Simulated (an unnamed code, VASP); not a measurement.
# One calculation of Cs2P3, two programs

POSCAR

```
Cs2P3
1.0
   -5.0459940000      0.0000000000      4.7757810000
    5.0459940000      0.0000000000      4.7757810000
    0.0000000000      7.5897370000      4.7757810000
Cs P
4 6
Direct
    0.7500000000      0.2500000000      0.5000000000
    0.2500000000      0.7500000000      0.5000000000
    0.7122700000      0.2877300000      0.0000000000
    0.2877300000      0.7122700000      0.0000000000
    0.1246000000      0.1246000000      0.1424000000
    0.2670000000      0.2670000000      0.8576000000
    0.8754000000      0.8754000000      0.8576000000
    0.7330000000      0.7330000000      0.1424000000
    0.8565000000      0.8565000000      0.2870000000
    0.1435000000      0.1435000000      0.7130000000
```

File INCAR.step1:

```
PREC     = Accurate       # precision mode
ENCUT    = 520            # plane-wave cutoff, eV
ISMEAR   = -1             # smearing method
SIGMA    = 0.0332         # smearing width, eV
LREAL    = F              # projectors in reciprocal space
LASPH    = T              # aspherical terms in the spheres
NELM     = 60             # most SCF steps
NBANDS   = 44             # bands
GGA      = PE             # functional
ALGO     = Normal         # electronic algorithm
EDIFF    = 1E-4           # SCF threshold, eV
LWAVE    = T              # write WAVECAR
LCHARG   = F              # write CHGCAR
```

The input INCAR.step2:

```
PREC     = Accurate       # precision mode
ENCUT    = 520            # plane-wave cutoff, eV
EDIFF    = 1E-7           # SCF threshold, eV
ISMEAR   = -1             # smearing method
SIGMA    = 0.0332         # smearing width, eV
LREAL    = F              # projectors in reciprocal space
LASPH    = T              # aspherical terms in the spheres
NELM     = 60             # most SCF steps
ALGO     = Normal         # electronic algorithm
ISIF     = 2              # what is computed and relaxed
LWAVE    = F              # write WAVECAR
LCHARG   = T              # write CHGCAR
METAGGA  = R2SCAN         # meta-GGA
LMIXTAU  = T            
LELF     = T              # ELF
LVHAR    = T            
NBANDS   = 44             # bands
ISTART   = 1
```

Contents of KPOINTS:

```
regular mesh
0
Gamma
  4 4 4
```

Input for the unnamed code:

```yaml
crystal:
  lattice:
    - [-5.045994, 0.0, 4.775781]
    - [5.045994, 0.0, 4.775781]
    - [0.0, 7.589737, 4.775781]
  atoms:
    - { symbol: Cs, position: [0.75, 0.25, 0.5] }
    - { symbol: Cs, position: [0.25, 0.75, 0.5] }
    - { symbol: P, position: [0.1246, 0.1246, 0.1424] }
    - { symbol: P, position: [0.267, 0.267, 0.8576] }
    - { symbol: P, position: [0.8754, 0.8754, 0.8576] }
    - { symbol: P, position: [0.733, 0.733, 0.1424] }
    - { symbol: P, position: [0.8565, 0.8565, 0.287] }
    - { symbol: P, position: [0.1435, 0.1435, 0.713] }
    - { symbol: Cs, position: [0.71227, 0.28773, 0.0] }
    - { symbol: Cs, position: [0.28773, 0.71227, 0.0] }
  symmetry: { tolerance: 0.0003 }
kpoints:
  mp_grid: { grid: [4, 4, 4], shift: [0, 0, 0] }
  band_path:
    path:
      - [0.0, 0.0, 0.0]
      - [-0.5, 0.5, 0.0]
      - [-0.37495554, 0.62504446, 0.12504446]
      - [0.37495554, 0.37495554, 0.87495554]
      - [0.0, 0.0, 0.5]
      - [-0.41858574, 0.41858574, 0.5]
      - [0.41858574, 0.58141426, 0.5]
      - [0.5, 0.5, 0.5]
      - [0.5, 0.5, 0.68418765]
      - [-0.5, 0.5, 0.31581235]
      - [-0.5, 0.5, 0.0]
    npoints: 6
magnetization:
  spin_polarized: false
scf:
  occupations: { method: fermi_dirac, width: 0.0332 }
  lower_state_search: "off"
  max_iter: 200
hamiltonian:
  pseudopotentials: { kind: paw }
  xc: r2scan
basis:
  ecutwfc: 500
  fft_grid_basis: typed
output:
  forces: true
  stress: true
  eigenvalues: true
  bader: true
  populations: true
  elf: true
  write_potential: true
  volumetric_format: npy
  dos:
    e_range: [-12, 8]
    de: 0.05
    projected: { site_lists: { Cs: [Cs], P: [P] } }
checkpoint:
  read: saved_state
```

Alike in both runs: task single point; functional r2SCAN; k mesh 4 × 4 × 4; occupations fermi-dirac, width 0.0332 eV; no spin polarisation.

```csv
,VASP,unnamed code
version,VASP 6.6.1,unnamed code
potentials or method,"VASP PAW PBE potentials, release 64 (Cs_sv, P)",PAW plane waves
plane-wave cutoff (eV),520,500
valence electrons in the cell,66,66
```

|  | VASP | unnamed code | unnamed code less VASP |
| --- | --- | --- | --- |
| pressure (GPa) | -0.5 | -0.4 | +0.11 |
| rms of the force components (eV/Å) | 0.112 | 0.077 | -0.0345 |

VASP's potentials were made for PBE, not for r2SCAN.

Neither program's run includes spin-orbit coupling.
